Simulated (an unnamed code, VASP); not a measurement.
**Two plane-wave programs on ZnO**

```
Zn O
1.0
     6.49880    0.00000    0.00000
    -3.24940    5.62813    0.00000
     0.00000    0.00000   10.40760
Zn O
16 16
Cartesian
  0.0000 1.8760 0.0000
  1.6247 0.9380 2.6019
  0.0000 1.8760 5.2038
  1.6247 0.9380 7.8057
  -1.6247 4.6901 0.0000
  0.0000 3.7521 2.6019
  -1.6247 4.6901 5.2038
  0.0000 3.7521 7.8057
  3.2494 1.8760 0.0000
  4.8741 0.9380 2.6019
  3.2494 1.8760 5.2038
  4.8741 0.9380 7.8057
  1.6247 4.6901 0.0000
  3.2494 3.7521 2.6019
  1.6247 4.6901 5.2038
  3.2494 3.7521 7.8057
  0.0000 1.8760 1.9879
  1.6247 0.9380 4.5898
  0.0000 1.8760 7.1917
  1.6247 0.9380 9.7936
  -1.6247 4.6901 1.9879
  0.0000 3.7521 4.5898
  -1.6247 4.6901 7.1917
  0.0000 3.7521 9.7936
  3.2494 1.8760 1.9879
  4.8741 0.9380 4.5898
  3.2494 1.8760 7.1917
  4.8741 0.9380 9.7936
  1.6247 4.6901 1.9879
  3.2494 3.7521 4.5898
  1.6247 4.6901 7.1917
  3.2494 3.7521 9.7936
```

Alike in both runs: task relaxation of cell and atoms; functional PBE; k mesh 4 × 4 × 3; occupations gaussian, width 0.05 eV; no spin polarisation.

|  | VASP | unnamed code |
| --- | --- | --- |
| version | VASP 6.6.1 | unnamed code |
| potentials or method | VASP PAW PBE potentials, release 64 (Zn, O) | scalar-relativistic, plane waves, PAW |
| plane-wave cutoff (eV) | 600 | 420 |
| valence electrons in the cell | 288 | 288 |

VASP gave:

| Property | Result |
| --- | --- |
| gap on the k mesh at the Fermi level, each at its own relaxed structure (eV) | 0.72 |
| relaxed volume (Å³/atom) | 12.39 |
| relaxed length of the cell vector where the two differ most in proportion (Å) | 10.610 |

Question: Which values does the unnamed code return?

Answer: gap on the k mesh at the Fermi level, each at its own relaxed structure (eV): 0.74; relaxed volume (Å³/atom): 12.33; relaxed length of the cell vector where the two differ most in proportion (Å): 10.586.

The unnamed code's warnings: structure snapped to symmetry.

Run times:

- unnamed code: 111 s of wall time on 8 threads of an Arm Neoverse N1, started by `dft run input.yaml --threads 8 --pin off --max-ram 20480MiB --backend cpu --events-out ev --progress --plain --runs-dir out`.

Each run was timed once on a host shared with other jobs, which can slow it. The unnamed code's time covers its whole relaxation, of 7 steps. The unnamed code was a development build.
